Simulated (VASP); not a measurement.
# ScAl (P1) in VASP: single point with LDA

Aim: the single point of ScAl with LDA.

Everything below comes from runs of VASP 6.6.1. Logs are shortened: lines on timing, memory, paths and dates and some standing lists are left out, and cuts for length are marked.

## 1. The cell of the first run

The typed cell holds 8 atoms: a = 3.370 Å, b = 3.370 Å, c = 13.481 Å, α = 90.00°, β = 90.00°, γ = 90.00°.

## 2. Single point, LDA

Input file INCAR:

```
SYSTEM = ScAl
PREC     = Accurate       ! precision mode
ENCUT    = 500            ! plane-wave cutoff, eV
EDIFF    = 1E-6           ! SCF threshold, eV
ISMEAR   = -1             ! smearing method
SIGMA    = 0.01           ! smearing width, eV
LREAL    = .FALSE.        ! projectors in reciprocal space
LASPH    = .TRUE.         ! aspherical terms in the spheres
NELM     = 120            ! most SCF steps
ALGO     = Normal         ! electronic algorithm
ISIF     = 2              ! what is computed and relaxed
LWAVE    = .FALSE.        ! write WAVECAR
LCHARG   = .FALSE.        ! write CHGCAR
GGA      = CA             ! functional
NBANDS   = 38             ! bands
GGA_COMPAT= .FALSE.
```

Input file KPOINTS:

```
Automatic mesh
0
G
  5 5 2
  0 0 0
```

Input file POSCAR:

```
ScAl
1.0
    3.3703489700      0.0000000000      0.0000000000
    0.0000000000      3.3703489700      0.0000000000
    0.0000000000      0.0000000000     13.4813958800
Sc Al
4 4
Direct
    0.5105980000      0.5062630000      0.1243860000
    0.5252670000      0.4995900000      0.3724060000
    0.4883400000      0.5187750000      0.6203840000
    0.5007240000      0.4995450000      0.8728200000
   -0.0102550000      0.0052680000      0.0001960000
   -0.0019910000     -0.0033200000      0.2557240000
   -0.0024880000     -0.0010880000      0.5015180000
    0.0023110000     -0.0028550000      0.7498640000
```

Potentials or basis: VASP PAW LDA potentials, release 64 (Sc_sv, Al).

Command:

```console
$ cat potpaw_LDA.64/Sc_sv/POTCAR potpaw_LDA.64/Al/POTCAR > POTCAR
$ mpirun -np 1 vasp_std > vasp.out
```

OUTCAR:

```text
SYSTEM = ScAl
   PREC = Accurate
   ENCUT = 500
   EDIFF = 1E-6
   ISMEAR = -1
   LREAL = .FALSE.
   LASPH = .TRUE.
   NELM = 120
   ISIF = 2
   GGA = CA

 ion  position               nearest neighbor table
   1  0.511  0.506  0.124-   5 2.87   5 2.87   6 2.93   5 2.95   5 2.96   6 2.96   6 2.98   6 3.01
                             2 3.34   4 3.39
   2  0.525  0.500  0.372-   6 2.80   6 2.81   7 2.90   7 2.90   6 2.91   6 2.92   7 3.00   7 3.01
                             1 3.34   3 3.35
   3  0.488  0.519  0.620-   7 2.81   7 2.85   8 2.89   7 2.89   7 2.93   8 2.94   8 2.97   8 3.02
                             2 3.35   4 3.40
   4  0.501  0.500  0.873-   8 2.90   8 2.90   8 2.90   5 2.91   8 2.91   5 2.93   5 2.95   5 2.97
                             1 3.39   3 3.40
   5  0.990  0.005  0.000-   1 2.87   1 2.87   4 2.91   4 2.93   4 2.95   1 2.95   1 2.96   4 2.97

   6  0.998  0.997  0.256-   2 2.80   2 2.81   2 2.91   2 2.92   1 2.93   1 2.96   1 2.98   1 3.01
                             7 3.31
   7  0.998  0.999  0.502-   3 2.81   3 2.85   3 2.89   2 2.90   2 2.90   3 2.93   2 3.00   2 3.01
                             6 3.31   8 3.35
   8  0.002  0.997  0.750-   3 2.89   4 2.90   4 2.90   4 2.90   4 2.91   3 2.94   3 2.97   3 3.02
                             7 3.35

  LATTYP: Found a simple tetragonal cell.
 ALAT       =     3.3703489700
 C/A-ratio  =     4.0000000000

  Lattice vectors:

 A1 = (   3.3703489700,   0.0000000000,   0.0000000000)
 A2 = (   0.0000000000,   3.3703489700,   0.0000000000)
 A3 = (   0.0000000000,   0.0000000000,  13.4813958800)

Analysis of symmetry for initial positions (statically):
=====================================================================
 Subroutine PRICEL returns:
 Original cell was already a primitive cell.

 Routine SETGRP: Setting up the symmetry group for a
 simple tetragonal supercell.

 Subroutine GETGRP returns: Found  1 space group operations
 (whereof  1 operations were pure point group operations)
 out of a pool of 16 trial point group operations.

The static configuration has the point symmetry C_1 .

Analysis of symmetry for dynamics (positions and initial velocities):
=====================================================================
 Subroutine PRICEL returns:
 Original cell was already a primitive cell.

 Routine SETGRP: Setting up the symmetry group for a
 simple tetragonal supercell.

 Subroutine GETGRP returns: Found  1 space group operations
 (whereof  1 operations were pure point group operations)
 out of a pool of 16 trial point group operations.

The dynamic configuration has the point symmetry C_1 .

 Subroutine INISYM returns: Found  1 space group operations
 (whereof  1 operations are pure point group operations),
 and found     1 'primitive' translations

----------------------------------------------------------------------------------------

                                     Primitive cell

  volume of cell :     153.1386

  direct lattice vectors                    reciprocal lattice vectors
     3.370348970  0.000000000  0.000000000     0.296705181  0.000000000  0.000000000
     0.000000000  3.370348970  0.000000000     0.000000000  0.296705181  0.000000000
     0.000000000  0.000000000 13.481395880     0.000000000  0.000000000  0.074176295

  length of vectors
     3.370348970  3.370348970 13.481395880     0.296705181  0.296705181  0.074176295

  position of ions in fractional coordinates (direct lattice)
     0.510598000  0.506263000  0.124386000
     0.525267000  0.499590000  0.372406000
     0.488340000  0.518775000  0.620384000
     0.500724000  0.499545000  0.872820000
     0.989745000  0.005268000  0.000196000
     0.998009000  0.996680000  0.255724000
     0.997512000  0.998912000  0.501518000
     0.002311000  0.997145000  0.749864000

  ion indices of the primitive-cell ions
   primitive index   ion index
                 1           1
                 2           2
                 3           3
                 4           4
                 5           5
                 6           6
                 7           7
                 8           8

----------------------------------------------------------------------------------------

 KPOINTS: Automatic mesh

Automatic generation of k-mesh.
 Grid dimensions read from file:
 generate k-points for:    5    5    2

 Generating k-lattice:

  Cartesian coordinates                     Fractional coordinates (reciprocal lattice)
     0.059341036  0.000000000  0.000000000     0.200000000  0.000000000  0.000000000
     0.000000000  0.059341036  0.000000000     0.000000000  0.200000000  0.000000000
     0.000000000  0.000000000  0.037088148     0.000000000  0.000000000  0.500000000

  Length of vectors
     0.059341036  0.059341036  0.037088148

  Shift w.r.t. Gamma in fractional coordinates (k-lattice)
     0.000000000  0.000000000  0.000000000

 Subroutine IBZKPT returns following result:
 ===========================================

 Found     26 irreducible k-points:

 Following reciprocal coordinates:
            Coordinates               Weight
  0.000000  0.000000  0.000000      1.000000
  0.200000  0.000000  0.000000      2.000000
  0.000000  0.200000  0.000000      2.000000
  0.400000  0.000000  0.000000      2.000000
  0.000000  0.400000  0.000000      2.000000
  0.200000  0.200000  0.000000      2.000000
[... 16 lines left out ...]
 -0.400000  0.200000  0.500000      2.000000
  0.200000  0.400000  0.500000      2.000000
 [... further k-points ...]
   k-points           NKPTS =     26   k-points in BZ     NKDIM =     26   number of bands    NBANDS=     38
   number of dos      NEDOS =    301   number of ions     NIONS =      8
   total plane-waves  NPLWV =  76832
   dimension x,y,z NGX =    28 NGY =   28 NGZ =   98
   dimension x,y,z NGXF=    56 NGYF=   56 NGZF=  196
   ions per type =               4   4
   NGX,Y,Z   is equivalent  to a cutoff of  13.81, 13.81, 12.08 a.u.
   NGXF,Y,Z  is equivalent  to a cutoff of  27.62, 27.62, 24.17 a.u.
 SYSTEM =  ScAl
   PREC   = accura    normal or accurate (medium, high low for compatibility)
   ISTART =      0    job   : 0-new  1-cont  2-samecut
   ICHARG =      2    charge: 1-file 2-atom 10-const
   ISPIN  =      1    spin polarized calculation?
   LNONCOLLINEAR =      F non collinear calculations
   LSORBIT =      F    spin-orbit coupling
   LASPH  =      T    aspherical Exc in radial PAW
   ENCUT  =  500.0 eV  36.75 Ry    6.06 a.u.   6.14  6.14 24.58*2*pi/ulx,y,z
   NELM   =    120;   NELMIN=  2; NELMDL= -5     # of ELM steps
   EDIFF  = 0.1E-05   stopping-criterion for ELM
   LREAL  =      F    real-space projection
   EDIFFG = 0.1E-04   stopping-criterion for IOM
   NSW    =      0    number of steps for IOM
   IBRION =     -1    ionic relax: 0-MD 1-quasi-New 2-CG
   NFREE  =      0    steps in history (QN), initial steepest desc. (CG)
   ISIF   =      2    stress and relaxation
   ISYM   =      2    0-nonsym 1-usesym 2-fastsym
   POTIM  = 0.5000    time-step for ionic-motion
   TEBEG  =    0.0;   TEEND  =   0.0 temperature during run
   PSTRESS=    0.0 pullay stress
   NELECT =      56.0000    total number of electrons
   NUPDOWN=      -1.0000    fix difference up-down
   EMIN   =  10.00;   EMAX   =-10.00  energy-range for DOS
   EFERMI =   0.00;   METHOD = LEGACY
   ISMEAR =    -1;   SIGMA  =   0.01  broadening in eV -4-tet -1-fermi 0-gaus
   EFERMI_NEDOS =   21; number of points for ismear=-14 and -15
   IALGO  =     38    algorithm
   IMIX   =      4    mixing-type and parameters
     AMIX     =   0.40;   BMIX     =  1.00
     AMIX_MAG =   1.60;   BMIX_MAG =  1.00
  volume/ion in A,a.u.               =      19.14       129.18
  Fermi-wavevector in a.u.,A,eV,Ry     =   1.170692  2.212287 18.647052  1.370520
  Thomas-Fermi vector in A             =   2.307147
   LORBIT       =      0    0 simple, 1 ext, 2 COOP (PROOUT), +10 PAW based schemes
   GGA     = CA    functional components
   LHFCALC =     F    Hartree Fock is set to
   AEXX    =    0.0000 exact exchange contribution
   IVDW    =     0    specifies the selected vdW correction
   LEPSILON=     F    determine dielectric tensor
   LRPA    =     F    only Hartree local field effects (RPA)
 non-spin polarized calculation
  energy-cutoff  :      500.00
  volume of cell :      153.14
 maximum number of plane-waves:      3900
 NGX is ok and might be reduce to    28
   NGX = 13   NGY = 13   NGZ = 49

 number of electron      56.0000000 magnetization

 Free energy of the ion-electron system (eV)
  ---------------------------------------------------
  ext. energy  EPLUGINS =         0.00000000
  ---------------------------------------------------
  free energy    TOTEN  =       -47.28155519 eV

  energy without entropy =      -47.27971979  energy(sigma->0) =      -47.28063749

 E-fermi :   5.8738     XC(G=0): -10.5306

 val. band max:        5.8728274717   @ k =   0.0000   0.0000   0.5000
 cond. band min:       5.8980990550   @ k =   0.0000   0.0000   0.5000
 fundamental gap:      0.0252715834
 Fermi energy:         5.8738211410

 k-point     1 :       0.0000    0.0000    0.0000
  band No.  band energies     occupation
      1     -43.0570      2.00000
      2     -43.0065      2.00000
      3     -42.9817      2.00000
      4     -42.9630      2.00000
      5     -22.1293      2.00000
      6     -22.0417      2.00000
[... 30 lines left out ...]
     37       8.5009      0.00000
     38       8.6198      0.00000

 k-point     2 :       0.2000    0.0000    0.0000
  band No.  band energies     occupation
      1     -43.0517      2.00000
      2     -43.0012      2.00000
      3     -42.9764      2.00000
      4     -42.9577      2.00000
      5     -22.1199      2.00000
      6     -22.0450      2.00000
[... 30 lines left out ...]
     37       7.9921      0.00000
     38       8.0062      0.00000
[... 859 lines left out ...]
     37       7.5557      0.00000
     38       7.5793      0.00000

 k-point    24 :       0.2000    0.4000    0.5000
  band No.  band energies     occupation
      1     -43.0380      2.00000
      2     -42.9875      2.00000
      3     -42.9625      2.00000
      4     -42.9438      2.00000
      5     -22.1355      2.00000
      6     -22.0881      2.00000
[... 30 lines left out ...]
     37       7.5525      0.00000
     38       7.5769      0.00000

 [... further k-points ...]

------------------------ aborting loop because EDIFF is reached ----------------------------------------

  FORCE on cell =-STRESS in cart. coord.  units (eV):
  Direction    XX          YY          ZZ          XY          YZ          ZX
  --------------------------------------------------------------------------------------
  -------------------------------------------------------------------------------------
  Total       -3.6025375     -3.5694154     -4.5759786     -0.0608888     -0.0876453     -0.1051535
  in kB      -37.6907250    -37.3441920    -47.8751299     -0.6370350     -0.9169691     -1.1001449
  external PRESSURE =     -40.9700156 kB  Pullay stress =       0.0000000 kB

 VOLUME and BASIS-vectors are now :
 -----------------------------------------------------------------------------
  energy-cutoff  :      500.00
  volume of cell :      153.14
      direct lattice vectors                 reciprocal lattice vectors
     3.370348970  0.000000000  0.000000000     0.296705181  0.000000000  0.000000000
     0.000000000  3.370348970  0.000000000     0.000000000  0.296705181  0.000000000
     0.000000000  0.000000000 13.481395880     0.000000000  0.000000000  0.074176295

 POSITION                                       TOTAL-FORCE (eV/Angst)
 -----------------------------------------------------------------------------------
      1.72089      1.70628      1.67690        -0.256244     -0.058044      0.164441
      1.77033      1.68379      5.02055        -0.469560     -0.031583      0.417001
      1.64588      1.74845      8.36364         0.196485     -0.334211      0.371259
      1.68761      1.68364     11.76683        -0.043298      0.021231      0.101683
      3.33579      0.01775      0.00264         0.255510     -0.042883     -0.078119
      3.36364      3.35916      3.44752         0.318335      0.101512     -0.486177
      3.36196      3.36668      6.76116         0.109198      0.174430     -0.312985
      0.00779      3.36073     10.10921        -0.110425      0.169549     -0.177103
 -----------------------------------------------------------------------------------
    total drift:                                0.000501      0.000315     -0.001546

  FREE ENERGIE OF THE ION-ELECTRON SYSTEM (eV)
  ---------------------------------------------------
  free  energy   TOTEN  =       -47.2815551931 eV

  energy  without entropy=      -47.2797197942  energy(sigma->0) =      -47.28063749
```

Wall time 2.4 min (1 thread of AMD EPYC 7R43 (Zen 3), shared host); peak memory 0.24 GiB.

Results:

```
Free energy            : -47.2816 eV
Pressure               : -4.1 GPa
Largest force          : 0.629 eV/Å
Band gap on the k mesh : zero (bands 28 and 29 overlap by 0.18 eV)
```

Forces on the atoms (eV/Å):
```
Sc  -0.256 -0.058  0.164
Sc  -0.470 -0.032  0.417
Sc   0.196 -0.334  0.371
Sc  -0.043  0.021  0.102
Al   0.256 -0.043 -0.078
Al   0.318  0.102 -0.486
Al   0.109  0.174 -0.313
Al  -0.110  0.170 -0.177
```

Stress tensor (GPa, compression positive):
```
-3.77 -0.06 -0.11
-0.06 -3.73 -0.09
-0.11 -0.09 -4.79
```

Caveat: the k points lie up to 0.37 Å⁻¹ apart.

The gap in the log of VASP goes by the Fermi energy; the results here count the filled bands.